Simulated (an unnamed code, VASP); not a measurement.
One calculation of SiBF, two programs

```xyz
3
Lattice="2.4356 0.0000 0.0000 0.0000 3.3593 0.0000 0.0000 0.0000 4.7585" Properties=species:S:1:pos:R:3 pbc="T T T"
Si    0.0000    1.6797    0.0000
B     1.2178    0.0000    0.0000
F     0.0000    0.0000    0.0000
```

Alike in both runs: task relaxation of cell and atoms; functional PBE; k mesh 8 × 6 × 4; occupations gaussian, width 0.1 eV; no spin polarisation.

```csv
,VASP,unnamed code
version,VASP 6.6.1,unnamed code
potentials or method,"VASP PAW PBE potentials, release 64 (Si, B_h, F_h)","scalar-relativistic, plane waves, PAW"
plane-wave cutoff (eV),1350,420
valence electrons in the cell,14,14
```

The unnamed code gave:

| Quantity | Value |
| --- | --- |
| gap on the k mesh at the Fermi level, each at its own relaxed structure (eV) | none |
| relaxed volume (Å³/atom) | 12.32 |
| relaxed length of the cell vector where the two differ most in proportion (Å) | 4.110 |

Task: Estimate VASP's values.

Result: gap on the k mesh at the Fermi level, each at its own relaxed structure (eV): none; relaxed volume (Å³/atom): 11.57; relaxed length of the cell vector where the two differ most in proportion (Å): 3.659.

A gap of «none» marks a metal or a gap that the smearing closes. One of these differences is far larger than is usual between the two programs; its cause wasn't traced.

Run times:

|  | VASP | unnamed code |
| --- | --- | --- |
| wall time | not given | 50 s |
| run on | 1 core | 1 thread |
| processor | AMD EPYC 9R45 (Zen 5) | Intel Xeon Platinum 8488C (Sapphire Rapids) |
| launch command | `mpirun -np 1 vasp_std > vasp.out` | `dft run input.yaml --threads 1 --pin off --max-ram 2048MiB --backend cpu --events-out ev --progress --plain --runs-dir out` |

Each time is that of a single run on a host shared with other jobs, which can slow it. The unnamed code's time covers its whole relaxation, of 35 steps. The unnamed code was a development build.
